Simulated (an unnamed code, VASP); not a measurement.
AsPt in VASP and in the unnamed code

```
CELL_PARAMETERS angstrom
0.00000 2.85514 2.85514
2.81295 0.04219 2.81295
2.81295 2.81295 0.04219
ATOMIC_POSITIONS crystal
Pt 0.00000 0.00000 0.00000
As 0.25000 0.25000 0.25000
```

Change from the starting cell: strain e4 = +0.03, atoms carried along.

Alike in both runs: task single point; functional PBE; k mesh 12 × 12 × 12; occupations gaussian, width 0.05 eV; no spin polarisation.

|  | VASP | unnamed code |
| --- | --- | --- |
| version | VASP 6.6.1 | unnamed code |
| potentials or method | VASP PAW PBE potentials, release 64 (Pt, As), cutoff 520 eV | scalar-relativistic, plane waves, PAW |
| valence electrons in the cell | 15 | 33 |

|  | VASP | unnamed code | unnamed code less VASP |
| --- | --- | --- | --- |
| gap on the k mesh at the Fermi level (eV) | none | none | - |
| pressure (GPa) | 0.1 | 0.1 | -0.02 |
| traceless stress, the component that is largest in VASP (GPa) | -1.53 | -1.51 | +0.020 |
| rms of the force components (eV/Å) | 0.196 | 0.194 | -0.0018 |

Atom by atom the forces differ by 0.002 eV/Å (rms over components). A gap of «none» marks a metal or a gap that the smearing closes. VASP's potentials hold 15 valence electrons a cell and the unnamed code's 33, so a difference there can come from the potentials and not from the codes.

Spin-orbit coupling is off throughout.

Time and hardware:

- unnamed code: 11 s of wall time on 2 threads of an Arm Neoverse V2, started by `dft run input.yaml --threads 2 --pin off --max-ram 2662MiB --backend cpu --events-out ev --progress --plain --runs-dir out`.

Each run was timed once on a shared host, so it is rough. A time includes anything else that the run computed. The unnamed code was a development build. These times show the scale of the cost.
